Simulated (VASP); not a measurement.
# Mg2Sn in VASP: single point with PBE

Aim: the single point of Mg2Sn with PBE.

Everything below comes from runs of VASP 6.6.1. Logs are shortened: lines on timing, memory, paths and dates and some standing lists are left out, and cuts for length are marked.

## 1. The cell of the first run

The cell holds a slab with vacuum, 9 atoms: a = 4.820 Å, b = 4.820 Å, c = 23.839 Å, α = 90.00°, β = 90.00°, γ = 120.00°.

## 2. Single point, PBE

File INCAR:

```
SYSTEM = Mg2Sn
PREC = Accurate ; ENCUT = 520
EDIFF = 1E-6 ; ISMEAR = 0
SIGMA = 0.03 ; LREAL = .FALSE.
LASPH = .TRUE. ; NELM = 120
ALGO = Normal ; ISIF = 2
LWAVE = .FALSE. ; LCHARG = .FALSE.
LDIPOL = .TRUE. ; IDIPOL = 3
DIPOL = 0.5 0.5 0.500 ; GGA = PE
NBANDS = 37 ; GGA_COMPAT = .FALSE.
NELMDL = -8
```

File KPOINTS:

```
Automatic mesh
0
G
  6 6 1
  0 0 0
```

File POSCAR:

```
Mg2Sn
1.0
    4.8200912973      0.0000000000      0.0000000000
   -2.4100456487      4.1743215120      0.0000000000
    0.0000000000      0.0000000000     23.8389845287
Mg Sn
6 3
Direct
    1.0000000000      0.0000000000      0.3061106516
    0.3333333333      0.6666666667      0.3780277931
    0.6666666667      0.3333333333      0.4572620133
    1.0000000000      0.0000000000      0.5427401335
    0.3333333333      0.6666666667      0.6219741737
    0.6666666667      0.3333333333      0.6938910984
    0.6666666667      0.3333333333      0.3308143784
    0.3333333333      0.6666666667      0.5000009122
    0.0000000000      0.0000000000      0.6691873183
```

Potentials or basis: VASP PAW PBE potentials, release 64 (Mg, Sn_d).

On the command line:

```console
cat potpaw_PBE.64/Mg/POTCAR potpaw_PBE.64/Sn_d/POTCAR > POTCAR
mpirun -np 1 vasp_std > vasp.out
```

OUTCAR:

```text
SYSTEM = Mg2Sn
   PREC = Accurate
   ENCUT = 520
   EDIFF = 1E-6
   ISMEAR = 0
   LREAL = .FALSE.
   LASPH = .TRUE.
   NELM = 120
   ISIF = 2
   GGA = PE
   NELMDL = -8

 ion  position               nearest neighbor table
   1  0.000  0.000  0.306-   7 2.84   7 2.84   7 2.84   2 3.27   2 3.27   2 3.27
   2  0.333  0.667  0.378-   8 2.91   7 3.00   7 3.00   7 3.00   1 3.27   1 3.27   1 3.27   3 3.36
                             3 3.36   3 3.36
   3  0.667  0.333  0.457-   8 2.96   8 2.96   8 2.96   7 3.01   2 3.36   2 3.36   2 3.36   4 3.45
                             4 3.45   4 3.45
   4  0.000  0.000  0.543-   8 2.96   8 2.96   8 2.96   9 3.01   5 3.36   5 3.36   5 3.36   3 3.45
                             3 3.45   3 3.45
   5  0.333  0.667  0.622-   8 2.91   9 3.00   9 3.00   9 3.00   6 3.27   6 3.27   6 3.27   4 3.36
                             4 3.36   4 3.36
   6  0.667  0.333  0.694-   9 2.84   9 2.84   9 2.84   5 3.27   5 3.27   5 3.27
   7  0.667  0.333  0.331-   1 2.84   1 2.84   1 2.84   2 3.00   2 3.00   2 3.00   3 3.01
   8  0.333  0.667  0.500-   2 2.91   5 2.91   3 2.96   3 2.96   3 2.96   4 2.96   4 2.96   4 2.96

   9  0.000  0.000  0.669-   6 2.84   6 2.84   6 2.84   5 3.00   5 3.00   5 3.00   4 3.01

  LATTYP: Found a hexagonal cell.
 ALAT       =     4.8200912973
 C/A-ratio  =     4.9457537333

  Lattice vectors:

 A1 = (   4.8200912973,   0.0000000000,   0.0000000000)
 A2 = (  -2.4100456487,   4.1743215120,   0.0000000000)
 A3 = (   0.0000000000,   0.0000000000,  23.8389845287)

Analysis of symmetry for initial positions (statically):
=====================================================================
 Subroutine PRICEL returns:
 Original cell was already a primitive cell.

 Routine SETGRP: Setting up the symmetry group for a
 hexagonal supercell.

 Subroutine GETGRP returns: Found 12 space group operations
 (whereof  6 operations were pure point group operations)
 out of a pool of 24 trial point group operations.

The static configuration has the point symmetry C_3v.
 The point group associated with its full space group is D_3d.

Analysis of symmetry for dynamics (positions and initial velocities):
=====================================================================
 Subroutine PRICEL returns:
 Original cell was already a primitive cell.

 Routine SETGRP: Setting up the symmetry group for a
 hexagonal supercell.

[... 112 lines left out ...]
   NELECT =      54.0000    total number of electrons
   NUPDOWN=      -1.0000    fix difference up-down
   EMIN   =  10.00;   EMAX   =-10.00  energy-range for DOS
   EFERMI =   0.00;   METHOD = LEGACY
   ISMEAR =     0;   SIGMA  =   0.03  broadening in eV -4-tet -1-fermi 0-gaus
   EFERMI_NEDOS =   21; number of points for ismear=-14 and -15
   IALGO  =     38    algorithm
   IMIX   =      4    mixing-type and parameters
     AMIX     =   0.40;   BMIX     =  1.00
     AMIX_MAG =   1.60;   BMIX_MAG =  1.00
  volume/ion in A,a.u.               =      53.29       359.65
  Fermi-wavevector in a.u.,A,eV,Ry     =   0.790490  1.493810  8.501936  0.624875
  Thomas-Fermi vector in A             =   1.895842
   LORBIT       =      0    0 simple, 1 ext, 2 COOP (PROOUT), +10 PAW based schemes
   GGA     = PE    functional components
   LHFCALC =     F    Hartree Fock is set to
   AEXX    =    0.0000 exact exchange contribution
   IVDW    =     0    specifies the selected vdW correction
   LEPSILON=     F    determine dielectric tensor
   LRPA    =     F    only Hartree local field effects (RPA)
 non-spin polarized calculation
 Gauss-broadening in eV      SIGMA  =   0.03
  energy-cutoff  :      520.00
  volume of cell :      479.65
 maximum number of plane-waves:     12949
 NGX is ok and might be reduce to    36
   NGX = 17   NGY = 17   NGZ = 89

 number of electron      53.9999981 magnetization

 dipolmoment           0.000000      0.000000     -0.000047 electrons x Angstroem

 Free energy of the ion-electron system (eV)
  ---------------------------------------------------
  ext. energy  EPLUGINS =         0.00000000
  ---------------------------------------------------
  free energy    TOTEN  =       -21.14898542 eV

  energy without entropy =      -21.14893073  energy(sigma->0) =      -21.14895808

 E-fermi :   0.3327     XC(G=0):  -4.8729

 val. band max:        0.2760967574   @ k =   0.0000   0.0000   0.0000
 cond. band min:       0.3921048859   @ k =   0.5000   0.0000   0.0000
 fundamental gap:      0.1160081285
 Fermi energy:         0.3326848957

 k-point     1 :       0.0000    0.0000    0.0000
  band No.  band energies     occupation
      1     -20.5502      2.00000
      2     -20.5502      2.00000
      3     -20.5498      2.00000
      4     -20.5498      2.00000
      5     -20.5402      2.00000
      6     -20.5399      2.00000
[... 269 lines left out ...]
     36       4.4224      0.00000
     37       4.6595      0.00000

------------------------ aborting loop because EDIFF is reached ----------------------------------------

 vacuum level on the upper side and lower side of the slab       (xc-potential included)        -0.118        -0.118

  FORCE on cell =-STRESS in cart. coord.  units (eV):
  Direction    XX          YY          ZZ          XY          YZ          ZX
  --------------------------------------------------------------------------------------
  -------------------------------------------------------------------------------------
  Total       -0.5967999     -0.5967999     -0.1429393      0.0000000      0.0000000      0.0000000
  in kB       -1.9934733     -1.9934733     -0.4774558      0.0000000      0.0000000      0.0000000
  external PRESSURE =      -1.4881341 kB  Pullay stress =       0.0000000 kB

 VOLUME and BASIS-vectors are now :
 -----------------------------------------------------------------------------
  energy-cutoff  :      520.00
  volume of cell :      479.65
      direct lattice vectors                 reciprocal lattice vectors
     4.820091297  0.000000000  0.000000000     0.207464950  0.119779945  0.000000000
    -2.410045649  4.174321512  0.000000000     0.000000000  0.239559889  0.000000000
     0.000000000  0.000000000 23.838984529     0.000000000  0.000000000  0.041948096

 POSITION                                       TOTAL-FORCE (eV/Angst)
 -----------------------------------------------------------------------------------
      0.00000      0.00000      7.29737         0.000000     -0.000000      0.011552
     -0.00000      2.78288      9.01180        -0.000000      0.000000     -0.004209
      2.41005      1.39144     10.90066        -0.000000      0.000000      0.002047
      0.00000      0.00000     12.93837        -0.000000     -0.000000     -0.002047
     -0.00000      2.78288     14.82723        -0.000000     -0.000000      0.004209
      2.41005      1.39144     16.54166        -0.000000      0.000000     -0.011552
      2.41005      1.39144      7.88628         0.000000     -0.000000      0.002572
     -0.00000      2.78288     11.91951         0.000000     -0.000000     -0.000000
      0.00000      0.00000     15.95275        -0.000000     -0.000000     -0.002572
 -----------------------------------------------------------------------------------
    total drift:                                0.000000     -0.000000     -0.002355

  FREE ENERGIE OF THE ION-ELECTRON SYSTEM (eV)
  ---------------------------------------------------
  free  energy   TOTEN  =       -21.1489854232 eV

  energy  without entropy=      -21.1489307285  energy(sigma->0) =      -21.14895808

 vacuum level on the upper side and lower side of the slab         3.576         3.576
```

stdout:

```text
POSCAR found type information on POSCAR MgSn
 POSCAR found :  2 types and       9 ions
 scaLAPACK will be used
 LDA part: xc-table for (Slater+PW92), standard interpolation
 POSCAR, INCAR and KPOINTS ok, starting setup
 FFT: planning ... GRIDC
 FFT: planning ... GRID_SOFT
 FFT: planning ... GRID
 WAVECAR not read
 entering main loop
```

It took 5.2 min on 1 thread of Intel Xeon 8481C, shared host; peak memory 0.58 GiB.

What came out:

```yaml
Free_energy: -21.1490 eV
Largest_force: 0.012 eV/Å
```

Forces on the atoms (eV/Å):
```
Mg   0.000  0.000  0.012
Mg   0.000  0.000 -0.004
Mg   0.000  0.000  0.002
Mg   0.000  0.000 -0.002
Mg   0.000  0.000  0.004
Mg   0.000  0.000 -0.012
Sn   0.000  0.000  0.003
Sn   0.000  0.000  0.000
Sn   0.000  0.000 -0.003
```

Levels at points of the mesh, in eV from the Fermi level:
| k point | band 23 | band 24 | band 25 | band 26 | band 27 | band 28 | band 29 | band 30 | band 31 | band 32 |
| --- | --- | --- | --- | --- | --- | --- | --- | --- | --- | --- |
| (0.00, 0.00, 0.00) | -0.60 | -0.39 | -0.39 | -0.06 | -0.06 | 0.79 | 1.09 | 1.23 | 2.02 | 2.15 |
| (0.50, 0.00, 0.00) | -1.89 | -1.84 | -1.53 | -0.96 | -0.94 | 0.06 | 0.44 | 0.60 | 1.16 | 1.48 |

Caveat: spin-orbit coupling is left out, which moves the levels of the heavy elements.
